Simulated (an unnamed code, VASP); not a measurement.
One calculation of AlHF2, two programs

The input INCAR:

```
SYSTEM = AlHF2
PREC = Accurate
ENCUT = 600
EDIFF = 1E-6
ISMEAR = 0
SIGMA = 0.02
LREAL = .FALSE.
LASPH = .TRUE.
NELM = 120
ALGO = Normal
ISIF = 2
LWAVE = .FALSE.
LCHARG = .FALSE.
NBANDS = 17
GGA_COMPAT = .FALSE.
```

Contents of KPOINTS:

```
Automatic mesh
0
G
  6 6 8
  0 0 0
```

File POSCAR:

```
AlHF2
1.0
    3.5125754208      0.0000000000      0.0000000000
   -1.7562877104      3.0419795472      0.0000000000
    0.0000000000      0.0000000000      3.3584665887
Al H F
1 1 2
Direct
    0.0000000000      0.0000000000      0.0000000000
    0.0000000000      0.0000000000      0.5000000000
    0.3333333333      0.6666666667      0.1481018739
    0.6666666667      0.3333333333      0.8518981261
```

Input for the unnamed code:

```yaml
crystal:
  lattice:
    - [3.5125754208, 0.0, 0.0]
    - [-1.7562877104, 3.0419795472, 0.0]
    - [0.0, 0.0, 3.3584665887]
  atoms:
    - { symbol: Al, position: [0.0, 0.0, 0.0] }
    - { symbol: H, position: [0.0, 0.0, 0.5] }
    - { symbol: F, position: [0.3333333333, 0.6666666667, 0.1481018739] }
    - { symbol: F, position: [0.6666666667, 0.3333333333, 0.8518981261] }
basis:
  ecutwfc: 420
kpoints:
  mp_grid: { grid: [6, 6, 8] }
hamiltonian:
  xc: lda
scf:
  occupations: { method: gaussian, width: 0.02 }
  initial_density: { chi_scale: 0.1 }
output:
  forces: true
  eigenvalues: true
  stress: true
```

Alike in both runs: task single point; functional LDA; k mesh 6 × 6 × 8; occupations gaussian, width 0.02 eV; no spin polarisation.

|  | VASP | unnamed code |
| --- | --- | --- |
| version | VASP 6.6.1 | unnamed code |
| potentials or method | VASP PAW LDA potentials, release 64 (Al, H, F) | scalar-relativistic, plane waves, PAW |
| plane-wave cutoff (eV) | 600 | 420 |
| valence electrons in the cell | 18 | 18 |

|  | VASP | unnamed code | unnamed code less VASP |
| --- | --- | --- | --- |
| gap on the k mesh at the Fermi level (eV) | 3.37 | 3.39 | +0.015 |
| pressure (GPa) | -8.2 | -7.9 | +0.21 |
| traceless stress, the component that is largest in VASP (GPa) | 2.96 | 3.11 | +0.146 |
| rms of the force components (eV/Å) | 0.089 | 0.091 | +0.0017 |

LDA's correlation is that of Perdew and Zunger in VASP and of Perdew and Wang (1992) in the unnamed code. Atom by atom the forces differ by 0.002 eV/Å (rms over components).

How long it took:

- unnamed code: 1 s of wall time on 1 thread of an Intel Xeon Platinum 8488C (Sapphire Rapids), started by `dft run input.yaml --threads 1 --pin off --max-ram 2560MiB --backend cpu --events-out ev --progress --plain --runs-dir out`.

Each run was timed once on a shared host, so it is rough. A time includes anything else that the run computed. The unnamed code was a development build.
